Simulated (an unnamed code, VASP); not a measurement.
# Two plane-wave programs on AgSb

```
CELL_PARAMETERS angstrom
5.26043 0.00000 0.00000
0.00000 3.41794 0.00000
0.00000 0.00000 5.51782
ATOMIC_POSITIONS crystal
Ag 0.25000 0.00000 0.85095
Ag 0.75000 0.00000 0.14905
Sb 0.75000 0.50000 0.70352
Sb 0.25000 0.50000 0.29648
```

Alike in both runs: task single point; functional PBEsol; k mesh 4 × 6 × 4; occupations gaussian, width 0.1 eV; no spin polarisation.

|  | VASP | unnamed code |
| --- | --- | --- |
| version | VASP 6.6.1 | unnamed code |
| potentials or method | VASP PAW PBE potentials, release 64 (Ag, Sb) | scalar-relativistic, plane waves, PAW |
| plane-wave cutoff (eV) | 520 | 420 |
| valence electrons in the cell | 32 | 68 |

```tsv
	VASP	unnamed code	unnamed code less VASP
gap on the k mesh at the Fermi level (eV)	none	none	-
pressure (GPa)	-7.0	-6.9	+0.04
traceless stress, the component that is largest in VASP (GPa)	1.56	1.55	-0.012
rms of the force components (eV/Å)	0.072	0.071	-0.0013
```

VASP's potentials were made for PBE, not for PBEsol. Atom by atom the forces differ by 0.001 eV/Å (rms over components). A gap of «none» marks a metal or a gap that the smearing closes. VASP's potentials hold 32 valence electrons a cell and the unnamed code's 68, so a difference there can come from the potentials and not from the codes.

Spin-orbit coupling is off throughout.

Run times:

|  | VASP | unnamed code |
| --- | --- | --- |
| wall time | not given | 13 s |
| run on | 1 core | 1 thread |
| processor | Intel Xeon 6975P-C (Granite Rapids) | not recorded |
| launch command | `mpirun -np 1 vasp_std > vasp.out` | `dft run input.yaml --threads 1 --pin off --max-ram 1331MiB --backend cpu --events-out ev --progress --plain --runs-dir out` |

Each time is that of a single run on a shared host, so it is rough. A run may also have computed things that aren't shown. The unnamed code was a development build. These times show the scale of the cost.
